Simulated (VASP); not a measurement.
# Al in VASP: further runs

Al is run at these levels: PBE; tasks: relaxation of cell and atoms, single point.

All numbers are computed with VASP 6.6.1; they aren't measurements. Logs are shortened: lines on timing, memory, paths and dates and some standing lists are left out, and cuts for length are marked.

## Step 1: The cell of the first run

Symmetry: Fd-3m, No. 227, cubic system. Conventional cell: a = 7.622 Å, b = 7.622 Å, c = 7.622 Å, α = 90.00°, β = 90.00°, γ = 90.00°. Al (site symmetry -3m) has 6 Al at 2.69 Å within 3.6 Å.

The cell was generated, and may not be a known phase.

## Step 2: Relaxation of cell and atoms, PBE

INCAR reads:

```
PREC = Accurate ; ENCUT = 500
EDIFF = 1E-7 ; ISMEAR = 0
SIGMA = 0.1 ; LREAL = F
LASPH = T ; NELM = 120
ALGO = Normal ; ISIF = 3
LWAVE = F ; LCHARG = F
GGA = PE ; IBRION = 2
NSW = 100 ; EDIFFG = -0.01
GGA_COMPAT = F ; NELMIN = 4
```

KPOINTS reads:

```
Automatic mesh
0
Gamma
  10 10 10
```

POSCAR reads:

```
Al
1.0
    0.0000000000      3.8109471871      3.8109471871
    3.8109471871      0.0000000000      3.8109471871
    3.8109471871      3.8109471871      0.0000000000
Al
4
Direct
    0.1250000000      0.1250000000      0.6250000000
    0.1250000000      0.1250000000      0.1250000000
    0.6250000000      0.1250000000      0.1250000000
    0.1250000000      0.6250000000      0.1250000000
```

Potentials or basis: VASP PAW PBE potentials, release 64 (Al).

The run is started by

```bash
> cat potpaw_PBE.64/Al/POTCAR > POTCAR
> mpirun -np 1 vasp_std > vasp.out
```

OUTCAR:

```text
PREC = Accurate
   ENCUT = 500
   EDIFF = 1E-7
   ISMEAR = 0
   LREAL = F
   LASPH = T
   NELM = 120
   ISIF = 3
   GGA = PE
   IBRION = 2
   NSW = 100
   EDIFFG = -0.01
   NELMIN = 4

 ion  position               nearest neighbor table
   1  0.125  0.125  0.625-   2 2.69   2 2.69   3 2.69   4 2.69   4 2.69   3 2.69
   2  0.125  0.125  0.125-   1 2.69   3 2.69   4 2.69   1 2.69   4 2.69   3 2.69
   3  0.625  0.125  0.125-   2 2.69   1 2.69   4 2.69   1 2.69   2 2.69   4 2.69
   4  0.125  0.625  0.125-   2 2.69   1 2.69   1 2.69   2 2.69   3 2.69   3 2.69

  LATTYP: Found a face centered cubic cell.
 ALAT       =     7.6218943742

  Lattice vectors:

 A1 = (   0.0000000000,   3.8109471871,   3.8109471871)
 A2 = (   3.8109471871,   0.0000000000,   3.8109471871)
 A3 = (   3.8109471871,   3.8109471871,   0.0000000000)

Analysis of symmetry for initial positions (statically):
=====================================================================
 Subroutine PRICEL returns:
 Original cell was already a primitive cell.

 Routine SETGRP: Setting up the symmetry group for a
 face centered cubic supercell.

 Subroutine GETGRP returns: Found 48 space group operations
 (whereof 24 operations were pure point group operations)
 out of a pool of 48 trial point group operations.

The static configuration has the point symmetry T_d .
 The point group associated with its full space group is O_h .

Analysis of symmetry for dynamics (positions and initial velocities):
=====================================================================
 Subroutine PRICEL returns:
 Original cell was already a primitive cell.

 Routine SETGRP: Setting up the symmetry group for a
 face centered cubic supercell.

 Subroutine GETGRP returns: Found 48 space group operations
 (whereof 24 operations were pure point group operations)
 out of a pool of 48 trial point group operations.

The dynamic configuration has the point symmetry T_d .
 The point group associated with its full space group is O_h .

 Subroutine INISYM returns: Found 48 space group operations
 (whereof 24 operations are pure point group operations),
 and found     1 'primitive' translations

----------------------------------------------------------------------------------------

                                     Primitive cell

  volume of cell :     110.6952

  direct lattice vectors                    reciprocal lattice vectors
     0.000000000  3.810947187  3.810947187    -0.131200979  0.131200979  0.131200979
     3.810947187  0.000000000  3.810947187     0.131200979 -0.131200979  0.131200979
     3.810947187  3.810947187  0.000000000     0.131200979  0.131200979 -0.131200979

  length of vectors
     5.389493197  5.389493197  5.389493197     0.227246761  0.227246761  0.227246761

  position of ions in fractional coordinates (direct lattice)
     0.125000000  0.125000000  0.625000000
     0.125000000  0.125000000  0.125000000
     0.625000000  0.125000000  0.125000000
     0.125000000  0.625000000  0.125000000

  ion indices of the primitive-cell ions
   primitive index   ion index
                 1           1
                 2           2
                 3           3
                 4           4

----------------------------------------------------------------------------------------

 KPOINTS: Automatic mesh

Automatic generation of k-mesh.
 Grid dimensions read from file:
 generate k-points for:   10   10   10

 Generating k-lattice:

  Cartesian coordinates                     Fractional coordinates (reciprocal lattice)
    -0.013120098  0.013120098  0.013120098     0.100000000  0.000000000  0.000000000
     0.013120098 -0.013120098  0.013120098     0.000000000  0.100000000  0.000000000
     0.013120098  0.013120098 -0.013120098     0.000000000  0.000000000  0.100000000

  Length of vectors
     0.022724676  0.022724676  0.022724676

  Shift w.r.t. Gamma in fractional coordinates (k-lattice)
     0.000000000  0.000000000  0.000000000

 Subroutine IBZKPT returns following result:
 ===========================================

 Found     47 irreducible k-points:

 Following reciprocal coordinates:
            Coordinates               Weight
  0.000000  0.000000  0.000000      1.000000
  0.100000  0.000000  0.000000      8.000000
  0.200000  0.000000  0.000000      8.000000
  0.300000  0.000000  0.000000      8.000000
  0.400000  0.000000  0.000000      8.000000
  0.500000  0.000000  0.000000      4.000000
[... 16 lines left out ...]
  0.300000  0.300000  0.000000      6.000000
  0.400000  0.300000  0.000000     24.000000
 [... further k-points ...]
   k-points           NKPTS =     47   k-points in BZ     NKDIM =     47   number of bands    NBANDS=     10
   number of dos      NEDOS =    301   number of ions     NIONS =      4
   total plane-waves  NPLWV =  64000
   dimension x,y,z NGX =    40 NGY =   40 NGZ =   40
   dimension x,y,z NGXF=    80 NGYF=   80 NGZF=   80
   ions per type =               4
   NGX,Y,Z   is equivalent  to a cutoff of  12.34, 12.34, 12.34 a.u.
   NGXF,Y,Z  is equivalent  to a cutoff of  24.68, 24.68, 24.68 a.u.
 SYSTEM =  unknown system
   PREC   = accura    normal or accurate (medium, high low for compatibility)
   ISTART =      0    job   : 0-new  1-cont  2-samecut
   ICHARG =      2    charge: 1-file 2-atom 10-const
   ISPIN  =      1    spin polarized calculation?
   LNONCOLLINEAR =      F non collinear calculations
   LSORBIT =      F    spin-orbit coupling
   LASPH  =      T    aspherical Exc in radial PAW
   ENCUT  =  500.0 eV  36.75 Ry    6.06 a.u.   9.83  9.83  9.83*2*pi/ulx,y,z
   NELM   =    120;   NELMIN=  4; NELMDL= -5     # of ELM steps
   EDIFF  = 0.1E-06   stopping-criterion for ELM
   LREAL  =      F    real-space projection
   EDIFFG = -.1E-01   stopping-criterion for IOM
   NSW    =    100    number of steps for IOM
   IBRION =      2    ionic relax: 0-MD 1-quasi-New 2-CG
   NFREE  =      1    steps in history (QN), initial steepest desc. (CG)
   ISIF   =      3    stress and relaxation
   ISYM   =      2    0-nonsym 1-usesym 2-fastsym
   POTIM  = 0.5000    time-step for ionic-motion
   TEBEG  =    0.0;   TEEND  =   0.0 temperature during run
   PSTRESS=    0.0 pullay stress
   NELECT =      12.0000    total number of electrons
   NUPDOWN=      -1.0000    fix difference up-down
   EMIN   =  10.00;   EMAX   =-10.00  energy-range for DOS
   EFERMI =   0.00;   METHOD = LEGACY
   ISMEAR =     0;   SIGMA  =   0.10  broadening in eV -4-tet -1-fermi 0-gaus
   EFERMI_NEDOS =   21; number of points for ismear=-14 and -15
   IALGO  =     38    algorithm
   IMIX   =      4    mixing-type and parameters
     AMIX     =   0.40;   BMIX     =  1.00
     AMIX_MAG =   1.60;   BMIX_MAG =  1.00
  volume/ion in A,a.u.               =      27.67       186.75
  Fermi-wavevector in a.u.,A,eV,Ry     =   0.780595  1.475110  8.290414  0.609328
  Thomas-Fermi vector in A             =   1.883938
   LORBIT       =      0    0 simple, 1 ext, 2 COOP (PROOUT), +10 PAW based schemes
   GGA     = PE    functional components
   LHFCALC =     F    Hartree Fock is set to
   AEXX    =    0.0000 exact exchange contribution
   IVDW    =     0    specifies the selected vdW correction
   LEPSILON=     F    determine dielectric tensor
   LRPA    =     F    only Hartree local field effects (RPA)
 conjugate gradient relaxation of ions
 non-spin polarized calculation
 Gauss-broadening in eV      SIGMA  =   0.10
  energy-cutoff  :      500.00
  volume of cell :      110.70
 maximum number of plane-waves:      2832
   NGX = 19   NGY = 19   NGZ = 19

 number of electron      12.0000000 magnetization

 Free energy of the ion-electron system (eV)
  ---------------------------------------------------
  ext. energy  EPLUGINS =         0.00000000
  ---------------------------------------------------
  free energy    TOTEN  =       -12.51933742 eV

  energy without entropy =      -12.51087486  energy(sigma->0) =      -12.51510614

 E-fermi :   2.9321     XC(G=0):  -7.9427

 val. band max:        2.9161489624   @ k =  -0.3000   0.1000   0.0000
 cond. band min:       2.9465045397   @ k =  -0.3000   0.3000   0.1000
 fundamental gap:      0.0303555773
 Fermi energy:         2.9320906419

 k-point     1 :       0.0000    0.0000    0.0000
  band No.  band energies     occupation
      1      -5.8342      2.00000
      2      -0.8358      2.00000
      3       1.7107      2.00000
      4       1.7107      2.00000
      5       1.7107      2.00000
      6       2.0293      2.00000
      7       2.0293      2.00000
      8       2.0293      2.00000
      9       4.4030      0.00000
     10       4.4030      0.00000

 k-point     2 :       0.1000    0.0000    0.0000
  band No.  band energies     occupation
      1      -5.7747      2.00000
      2      -1.0626      2.00000
      3       1.2039      2.00000
      4       1.4477      2.00000
      5       1.4477      2.00000
      6       2.3147      2.00000
      7       2.3147      2.00000
      8       2.6980      1.99907
      9       4.3664      0.00000
     10       4.3664      0.00000

 k-point     3 :       0.2000    0.0000    0.0000
  band No.  band energies     occupation
      1      -5.6009      2.00000
      2      -1.6287      2.00000
      3       0.7763      2.00000
      4       1.1443      2.00000
      5       1.1443      2.00000
      6       2.6014      2.00000
      7       2.6014      2.00000
      8       3.5533      0.00000
      9       4.4414      0.00000
     10       4.4414      0.00000
[... 248 lines left out ...]
 k-point    23 :       0.3000    0.3000    0.0000
  band No.  band energies     occupation
      1      -5.1325      2.00000
      2      -2.5039      2.00000
      3       0.1079      2.00000
      4       0.1079      2.00000
      5       1.2871      2.00000
      6       1.8326      2.00000
      7       4.6066      0.00000
      8       4.6066      0.00000
      9       4.6551      0.00000
     10       5.2140      0.00000

 k-point    24 :       0.4000    0.3000    0.0000
  band No.  band energies     occupation
      1      -4.8623      2.00000
      2      -2.9250      2.00000
      3      -0.2351      2.00000
      4      -0.0070      2.00000
      5       1.3903      2.00000
      6       1.8041      2.00000
      7       4.4756      0.00000
      8       4.6312      0.00000
      9       5.6520      0.00000
     10       5.8626      0.00000

 [... further k-points ...]

------------------------ aborting loop because EDIFF is reached ----------------------------------------

  FORCE on cell =-STRESS in cart. coord.  units (eV):
  Direction    XX          YY          ZZ          XY          YZ          ZX
  --------------------------------------------------------------------------------------
  -------------------------------------------------------------------------------------
  Total        0.0363342      0.0363342      0.0363342     -0.0000000     -0.0000000     -0.0000000
  in kB        0.5258935      0.5258935      0.5258935     -0.0000000     -0.0000000     -0.0000000
  external PRESSURE =       0.5258935 kB  Pullay stress =       0.0000000 kB

 VOLUME and BASIS-vectors are now :
 -----------------------------------------------------------------------------
  energy-cutoff  :      500.00
  volume of cell :      110.70
      direct lattice vectors                 reciprocal lattice vectors
     0.000000000  3.810947187  3.810947187    -0.131200979  0.131200979  0.131200979
     3.810947187  0.000000000  3.810947187     0.131200979 -0.131200979  0.131200979
     3.810947187  3.810947187  0.000000000     0.131200979  0.131200979 -0.131200979

 POSITION                                       TOTAL-FORCE (eV/Angst)
 -----------------------------------------------------------------------------------
      2.85821      2.85821      0.95274        -0.000000      0.000000      0.000000
      0.95274      0.95274      0.95274         0.000000      0.000000     -0.000000
      0.95274      2.85821      2.85821        -0.000000      0.000000     -0.000000
      2.85821      0.95274      2.85821         0.000000     -0.000000     -0.000000
 -----------------------------------------------------------------------------------
    total drift:                               -0.000000     -0.000000      0.000000

  FREE ENERGIE OF THE ION-ELECTRON SYSTEM (eV)
  ---------------------------------------------------
  free  energy   TOTEN  =       -12.5193374200 eV

  energy  without entropy=      -12.5108748605  energy(sigma->0) =      -12.51510614

 reached required accuracy - stopping structural energy minimisation
```

Wall time 47 s (1 thread of Intel Xeon (Emerald Rapids), shared host); peak memory 0.24 GiB.

Results:

```
Free energy             : -12.5193 eV
Pressure after relaxing : 0.1 GPa
Band gap on the k mesh  : zero (bands 6 and 7 overlap by 1.57 eV)
```

Final structure:
```yaml
crystal:
  lattice:
    - [0.00000, 3.81095, 3.81095]
    - [3.81095, 0.00000, 3.81095]
    - [3.81095, 3.81095, 0.00000]
  atoms:
    - { symbol: Al, position: [0.12500, 0.12500, 0.62500] }
    - { symbol: Al, position: [0.12500, 0.12500, 0.12500] }
    - { symbol: Al, position: [0.62500, 0.12500, 0.12500] }
    - { symbol: Al, position: [0.12500, 0.62500, 0.12500] }
```

Levels at points of the mesh, in eV from the Fermi level:
```
           k point  band 2  band 3  band 4  band 5  band 6  band 7  band 8  band 9  band 10
(0.00, 0.00, 0.00)   -3.77   -1.22   -1.22   -1.22   -0.90   -0.90   -0.90    1.47     1.47
(0.50, 0.00, 0.00)   -6.08   -2.63   -2.19   -2.19   -0.37   -0.37    2.59    3.30     3.30
(0.50, 0.50, 0.00)   -6.91   -3.17   -3.17   -1.71   -1.71    2.86    2.86    3.68     3.68
```

Caveat: the relaxation stopped at its first step, so nothing moved.

## Step 3: Single point, PBE

INCAR reads:

```
SYSTEM = Al
ALGO = Normal
EDIFF = 1E-6
ENCUT = 500
GGA = PE
GGA_COMPAT = .FALSE.
ISIF = 2
ISMEAR = 0
LASPH = .TRUE.
LCHARG = .TRUE.
LELF = .TRUE.
LREAL = .FALSE.
LVHAR = .TRUE.
LWAVE = .FALSE.
NBANDS = 14
NELM = 120
PREC = Accurate
SIGMA = 0.1
```

KPOINTS reads:

```
k-points
0
G
  6 6 6
  0 0 0
```

POSCAR reads:

```
Al
1.0
   -2.6895215278      2.6969809425      3.8151694094
    2.6895215278     -2.6969809425      3.8151694094
    2.6895215278      2.6969809425     -3.8151694094
Al
4
Direct
    0.0000000000      0.0000000000      0.0000000000
    0.5000000000      0.0000000000      0.5000000000
    0.0000000000      0.0000000000      0.5000000000
    0.0000000000      0.5000000000      0.0000000000
```

Potentials or basis: VASP PAW PBE potentials, release 64 (Al).

The run is started by

```bash
> cat potpaw_PBE.64/Al/POTCAR > POTCAR
> mpirun -np 1 vasp_std > vasp.out
```

Run time: 60 s. Hardware: 1 thread of Intel Xeon 8481C, shared host; peak memory 0.25 GiB.

It converged, with:

```
Free energy            : -12.5209 eV
Pressure               : 0.0 GPa
Band gap on the k mesh : zero (bands 6 and 7 overlap by 1.35 eV)
```

Stress tensor (GPa, compression positive):
```
 0.10  0.00  0.00
 0.00 -0.04  0.00
 0.00  0.00 -0.01
```

Levels at points of the mesh, in eV from the Fermi level:
| k point | band 4 | band 5 | band 6 | band 7 | band 8 | band 9 |
| --- | --- | --- | --- | --- | --- | --- |
| (0.00, 0.00, 0.00) | -1.25 | -1.22 | -0.93 | -0.92 | -0.91 | 1.44 |
| (0.50, 0.00, 0.00) | -2.21 | -2.19 | -0.40 | -0.37 | 2.57 | 3.28 |
| (0.00, 0.50, 0.00) | -2.21 | -2.21 | -0.39 | -0.39 | 2.58 | 3.28 |
| (0.50, 0.50, 0.00) | -3.19 | -1.72 | -1.72 | 2.84 | 2.84 | 3.66 |
| (0.50, 0.50, 0.50) | -3.17 | -1.73 | -1.72 | 2.83 | 2.85 | 3.66 |

The gap in the log of VASP goes by the Fermi energy; the results here count the filled bands.